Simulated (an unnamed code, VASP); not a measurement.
Ga3BSb2 in VASP and in the unnamed code

```xyz
6
Lattice="3.5698 0.0000 0.0000 -1.7849 3.0916 0.0000 0.0000 0.0000 10.9110" Properties=species:S:1:pos:R:3 pbc="T T T"
Ga    0.0000    2.0610    9.0830
Ga    1.7849    1.0305    1.8280
Ga    0.0000    0.0000    0.0000
B     0.0000    0.0000    5.4555
Sb    0.0000    2.0610    4.0695
Sb    1.7849    1.0305    6.8415
```

Change from the starting cell: species swapped into the Ti3NbAl2 type (P-3m1, No. 164).

Alike in both runs: functional PBE; k mesh 12 × 12 × 8; occupations gaussian, width 0.1 eV; no spin polarisation.

The unnamed code relaxed the structure, and its values are those at the end. VASP's run is a single point on that final structure, the one shown.

|  | VASP | unnamed code |
| --- | --- | --- |
| version | VASP 6.6.1 | unnamed code |
| potentials or method | VASP PAW PBE potentials, release 64 (Ga_d, B, Sb) | scalar-relativistic, plane waves, PAW |
| plane-wave cutoff (eV) | 520 | 420 |
| valence electrons in the cell | 52 | 72 |

|  | VASP | unnamed code | unnamed code less VASP |
| --- | --- | --- | --- |
| gap on the k mesh at the Fermi level (eV) | none | none | - |
| pressure (GPa) | 0.0 | 0.0 | -0.05 |

A gap of «none» marks a metal or a gap that the smearing closes. VASP's potentials hold 52 valence electrons a cell and the unnamed code's 72, so a difference there can come from the potentials and not from the codes.

Neither program's run includes spin-orbit coupling.

Run times:

|  | VASP | unnamed code |
| --- | --- | --- |
| wall time | not given | 18 min |
| run on | 1 core | 1 thread |
| processor | Intel Xeon 6975P-C (Granite Rapids) | AMD EPYC 9R45 (Zen 5) |
| launch command | `mpirun -np 1 vasp_std > vasp.out` | `dft run input.yaml --threads 1 --pin off --max-ram 2560MiB --backend cpu --events-out ev --progress --plain --runs-dir out` |

Each time is that of a single run on a shared host, so it is rough. The unnamed code's time covers its whole relaxation, of 51 steps. The unnamed code was a development build.
